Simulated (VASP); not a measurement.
# Rh (Fm-3m) in VASP: single point with r2SCAN

Aim: the single point of Rh with r2SCAN.

All numbers are computed with VASP 6.6.1; they aren't measurements. Logs are shortened: lines on timing, memory, paths and dates and some standing lists are left out, and cuts for length are marked.

## 1. The cell of the first run

It takes space group Fm-3m (No. 225, cubic). The conventional cell has a = 3.800 Å, b = 3.800 Å, c = 3.800 Å, α = 90.00°, β = 90.00°, γ = 90.00°. Within 3.5 Å of Rh (site symmetry m-3m) lie 12 Rh at 2.69 Å.

## 2. Single point, r2SCAN

POSCAR

```
Rh
1.0
    0.0000000000      1.8999841391      1.8999841391
    1.8999841391      0.0000000000      1.8999841391
    1.8999841391      1.8999841391      0.0000000000
Rh
1
Direct
    0.0000000000      0.0000000000      0.0000000000
```

INCAR.step1

```
SYSTEM = Rh
  ALGO = Normal
  EDIFF = 1E-5
  ENCUT = 680
  GGA = PE
  GGA_COMPAT = .FALSE.
  ISMEAR = 0
  LASPH = .TRUE.
  LCHARG = .FALSE.
  LREAL = .FALSE.
  LWAVE = .TRUE.
  NBANDS = 14
  NELM = 120
  PREC = Accurate
  SIGMA = 0.1
```

INCAR.step2

```
SYSTEM = Rh
  ALGO = Normal
  EDIFF = 1E-6
  ENCUT = 680
  GGA_COMPAT = .FALSE.
  ISIF = 2
  ISMEAR = 0
  ISTART = 1
  LASPH = .TRUE.
  LCHARG = .FALSE.
  LMIXTAU = .TRUE.
  LREAL = .FALSE.
  LWAVE = .FALSE.
  METAGGA = R2SCAN
  NBANDS = 14
  NELM = 120
  PREC = Accurate
  SIGMA = 0.1
```

KPOINTS

```
k-points
0
G
  18 18 18
  0 0 0
```

Potentials or basis: VASP PAW PBE potentials, release 64 (Rh_sv_GW).

On the command line:

```bash
> cat potpaw_PBE.64/Rh_sv_GW/POTCAR > POTCAR
> cp INCAR.step1 INCAR
> mpirun -np 1 vasp_std > vasp.out
> cp INCAR.step2 INCAR
> mpirun -np 1 vasp_std > vasp.out
```

OUTCAR:

```text
SYSTEM = Rh
   EDIFF = 1E-6
   ENCUT = 680
   ISIF = 2
   ISMEAR = 0
   ISTART = 1
   LASPH = .TRUE.
   LREAL = .FALSE.
   METAGGA = R2SCAN
   NELM = 120
   PREC = Accurate

 ion  position               nearest neighbor table
   1  0.000  0.000  0.000-

  LATTYP: Found a face centered cubic cell.
 ALAT       =     3.7999682782

  Lattice vectors:

 A1 = (   0.0000000000,   1.8999841391,   1.8999841391)
 A2 = (   1.8999841391,   0.0000000000,   1.8999841391)
 A3 = (   1.8999841391,   1.8999841391,   0.0000000000)

Analysis of symmetry for initial positions (statically):
=====================================================================
 Subroutine PRICEL returns:
 Original cell was already a primitive cell.

 Routine SETGRP: Setting up the symmetry group for a
 face centered cubic supercell.

 Subroutine GETGRP returns: Found 48 space group operations
 (whereof 48 operations were pure point group operations)
 out of a pool of 48 trial point group operations.

The static configuration has the point symmetry O_h .

Analysis of symmetry for dynamics (positions and initial velocities):
=====================================================================
 Subroutine PRICEL returns:
 Original cell was already a primitive cell.

 Routine SETGRP: Setting up the symmetry group for a
 face centered cubic supercell.

 Subroutine GETGRP returns: Found 48 space group operations
 (whereof 48 operations were pure point group operations)
 out of a pool of 48 trial point group operations.

The dynamic configuration has the point symmetry O_h .

 Subroutine INISYM returns: Found 48 space group operations
 (whereof 48 operations are pure point group operations),
 and found     1 'primitive' translations

----------------------------------------------------------------------------------------

                                     Primitive cell

  volume of cell :      13.7177

  direct lattice vectors                    reciprocal lattice vectors
     0.000000000  1.899984139  1.899984139    -0.263160092  0.263160092  0.263160092
     1.899984139  0.000000000  1.899984139     0.263160092 -0.263160092  0.263160092
     1.899984139  1.899984139  0.000000000     0.263160092  0.263160092 -0.263160092

  length of vectors
     2.686983338  2.686983338  2.686983338     0.455806649  0.455806649  0.455806649

  position of ions in fractional coordinates (direct lattice)
     0.000000000  0.000000000  0.000000000

  ion indices of the primitive-cell ions
   primitive index   ion index
                 1           1

----------------------------------------------------------------------------------------

 KPOINTS: k-points

Automatic generation of k-mesh.
 Grid dimensions read from file:
 generate k-points for:   18   18   18

 Generating k-lattice:

  Cartesian coordinates                     Fractional coordinates (reciprocal lattice)
    -0.014620005  0.014620005  0.014620005     0.055555556  0.000000000  0.000000000
     0.014620005 -0.014620005  0.014620005     0.000000000  0.055555556  0.000000000
     0.014620005  0.014620005 -0.014620005     0.000000000  0.000000000  0.055555556

  Length of vectors
     0.025322592  0.025322592  0.025322592

  Shift w.r.t. Gamma in fractional coordinates (k-lattice)
     0.000000000  0.000000000  0.000000000

 Subroutine IBZKPT returns following result:
 ===========================================

 Found    195 irreducible k-points:

 Following reciprocal coordinates:
            Coordinates               Weight
  0.000000  0.000000  0.000000      1.000000
  0.055556  0.000000  0.000000      8.000000
  0.111111  0.000000  0.000000      8.000000
  0.166667  0.000000  0.000000      8.000000
  0.222222  0.000000  0.000000      8.000000
  0.277778  0.000000  0.000000      8.000000
[... 16 lines left out ...]
 -0.277778  0.055556  0.000000     24.000000
 -0.222222  0.055556  0.000000     24.000000
 [... further k-points ...]
   k-points           NKPTS =    195   k-points in BZ     NKDIM =    195   number of bands    NBANDS=     14
   number of dos      NEDOS =    301   number of ions     NIONS =      1
   total plane-waves  NPLWV =  13824
   dimension x,y,z NGX =    24 NGY =   24 NGZ =   24
   dimension x,y,z NGXF=    48 NGYF=   48 NGZF=   48
   ions per type =               1
   NGX,Y,Z   is equivalent  to a cutoff of  14.85, 14.85, 14.85 a.u.
   NGXF,Y,Z  is equivalent  to a cutoff of  29.70, 29.70, 29.70 a.u.
 SYSTEM =  Rh
   PREC   = accura    normal or accurate (medium, high low for compatibility)
   ISTART =      1    job   : 0-new  1-cont  2-samecut
   ICHARG =      0    charge: 1-file 2-atom 10-const
   ISPIN  =      1    spin polarized calculation?
   LNONCOLLINEAR =      F non collinear calculations
   LSORBIT =      F    spin-orbit coupling
   LASPH  =      T    aspherical Exc in radial PAW
   ENCUT  =  680.0 eV  49.98 Ry    7.07 a.u.   5.71  5.71  5.71*2*pi/ulx,y,z
   NELM   =    120;   NELMIN=  2; NELMDL=  0     # of ELM steps
   EDIFF  = 0.1E-05   stopping-criterion for ELM
   LREAL  =      F    real-space projection
   EDIFFG = 0.1E-04   stopping-criterion for IOM
   NSW    =      0    number of steps for IOM
   IBRION =     -1    ionic relax: 0-MD 1-quasi-New 2-CG
   NFREE  =      0    steps in history (QN), initial steepest desc. (CG)
   ISIF   =      2    stress and relaxation
   ISYM   =      2    0-nonsym 1-usesym 2-fastsym
   POTIM  = 0.5000    time-step for ionic-motion
   TEBEG  =    0.0;   TEEND  =   0.0 temperature during run
   PSTRESS=    0.0 pullay stress
   NELECT =      17.0000    total number of electrons
   NUPDOWN=      -1.0000    fix difference up-down
   EMIN   =  10.00;   EMAX   =-10.00  energy-range for DOS
   EFERMI =   0.00;   METHOD = LEGACY
   ISMEAR =     0;   SIGMA  =   0.10  broadening in eV -4-tet -1-fermi 0-gaus
   EFERMI_NEDOS =   21; number of points for ismear=-14 and -15
   IALGO  =     38    algorithm
   IMIX   =      4    mixing-type and parameters
     AMIX     =   0.40;   BMIX     =  1.00
     AMIX_MAG =   1.60;   BMIX_MAG =  1.00
  volume/ion in A,a.u.               =      13.72        92.57
  Fermi-wavevector in a.u.,A,eV,Ry     =   1.758455  3.322997 42.071427  3.092163
  Thomas-Fermi vector in A             =   2.827610
   LORBIT       =      0    0 simple, 1 ext, 2 COOP (PROOUT), +10 PAW based schemes
   METAGGA = R2SCAN    functional components
   LHFCALC =     F    Hartree Fock is set to
   AEXX    =    0.0000 exact exchange contribution
   IVDW    =     0    specifies the selected vdW correction
   LEPSILON=     F    determine dielectric tensor
   LRPA    =     F    only Hartree local field effects (RPA)
 non-spin polarized calculation
 Gauss-broadening in eV      SIGMA  =   0.10
  energy-cutoff  :      680.00
  volume of cell :       13.72
 maximum number of plane-waves:       568
   NGX = 11   NGY = 11   NGZ = 11

 number of electron      17.0000001 magnetization

 Free energy of the ion-electron system (eV)
  ---------------------------------------------------
  ext. energy  EPLUGINS =         0.00000000
  ---------------------------------------------------
  free energy    TOTEN  =       -23.28881263 eV

  energy without entropy =      -23.28202316  energy(sigma->0) =      -23.28541789

 E-fermi :  10.7281     XC(G=0): -15.2921

 val. band max:       10.7274672189   @ k =   0.5000   0.2222   0.1111
 cond. band min:      10.7408160724   @ k =   0.5000   0.3889   0.0000
 fundamental gap:      0.0133488534
 Fermi energy:        10.7280578496

 k-point     1 :       0.0000    0.0000    0.0000
  band No.  band energies     occupation
      1     -70.4612      2.00000
      2     -37.0855      2.00000
      3     -37.0855      2.00000
      4     -37.0855      2.00000
      5       2.5553      2.00000
      6       7.5445      2.00000
      7       7.5445      2.00000
      8       7.5445      2.00000
      9       9.6456      2.00000
     10       9.6456      2.00000
     11      27.1891      0.00000
     12      32.8497      0.00000
     13      32.8497      0.00000
     14      32.8497      0.00000

 k-point     2 :       0.0556    0.0000    0.0000
  band No.  band energies     occupation
      1     -70.4575      2.00000
      2     -37.1100      2.00000
      3     -37.0888      2.00000
      4     -37.0888      2.00000
      5       2.6852      2.00000
      6       7.4862      2.00000
      7       7.5954      2.00000
      8       7.5954      2.00000
      9       9.6172      2.00000
     10       9.6172      2.00000
     11      27.3763      0.00000
     12      32.1884      0.00000
     13      33.0381      0.00000
     14      33.0381      0.00000

 k-point     3 :       0.1111    0.0000    0.0000
  band No.  band energies     occupation
      1     -70.4468      2.00000
      2     -37.1802      2.00000
      3     -37.0983      2.00000
      4     -37.0983      2.00000
      5       3.0575      2.00000
      6       7.3411      2.00000
      7       7.7279      2.00000
      8       7.7279      2.00000
      9       9.5569      2.00000
     10       9.5569      2.00000
     11      27.8773      0.00000
     12      30.7630      0.00000
     13      33.5861      0.00000
     14      33.5861      0.00000
[... 324 lines left out ...]
 k-point    23 :      -0.2778    0.0556    0.0000
  band No.  band energies     occupation
      1     -70.3794      2.00000
      2     -37.5961      2.00000
      3     -37.1822      2.00000
      4     -37.1478      2.00000
      5       4.6744      2.00000
      6       7.6929      2.00000
      7       7.8700      2.00000
      8       7.9287      2.00000
      9       9.8666      2.00000
     10      10.6626      1.64557
     11      25.1011      0.00000
     12      28.5717      0.00000
     13      34.2561      0.00000
     14      36.6380      0.00000

 k-point    24 :      -0.2222    0.0556    0.0000
  band No.  band energies     occupation
      1     -70.4005      2.00000
      2     -37.4647      2.00000
      3     -37.1628      2.00000
      4     -37.1286      2.00000
      5       4.4372      2.00000
      6       7.2070      2.00000
      7       7.9364      2.00000
      8       7.9889      2.00000
      9       9.4683      2.00000
     10      10.1800      2.00000
     11      26.9010      0.00000
     12      28.9964      0.00000
     13      34.5004      0.00000
     14      36.3518      0.00000

 [... further k-points ...]
[... 5 lines left out ...]
  --------------------------------------------------------------------------------------
  -------------------------------------------------------------------------------------
  Total        0.0030877      0.0030877      0.0030877     -0.0000000     -0.0000000      0.0000000
  in kB        0.3606366      0.3606366      0.3606366     -0.0000000     -0.0000000      0.0000000
  external PRESSURE =       0.3606366 kB  Pullay stress =       0.0000000 kB

 VOLUME and BASIS-vectors are now :
 -----------------------------------------------------------------------------
  energy-cutoff  :      680.00
  volume of cell :       13.72
      direct lattice vectors                 reciprocal lattice vectors
     0.000000000  1.899984139  1.899984139    -0.263160092  0.263160092  0.263160092
     1.899984139  0.000000000  1.899984139     0.263160092 -0.263160092  0.263160092
     1.899984139  1.899984139  0.000000000     0.263160092  0.263160092 -0.263160092

 POSITION                                       TOTAL-FORCE (eV/Angst)
 -----------------------------------------------------------------------------------
      0.00000      0.00000      0.00000         0.000000     -0.000000      0.000000
 -----------------------------------------------------------------------------------
    total drift:                               -0.000000     -0.000000     -0.000000

  FREE ENERGIE OF THE ION-ELECTRON SYSTEM (eV)
  ---------------------------------------------------
  free  energy   TOTEN  =       -23.2888126255 eV

  energy  without entropy=      -23.2820231624  energy(sigma->0) =      -23.28541789
```

Wall time 1.8 min (1 thread of Intel Xeon Platinum 8259CL at 2.50GHz (Skylake/Cascade Lake), shared host); peak memory 0.21 GiB.

Results:

| Property | Result |
| --- | --- |
| Free energy | -23.2888 eV |
| Pressure | 0.0 GPa |
| Band gap on the k mesh | zero (an odd number of electrons rules out a gap without spin polarisation) |

Caveat: the PAW data sets were made with another functional, which shifts forces and pressure a little.
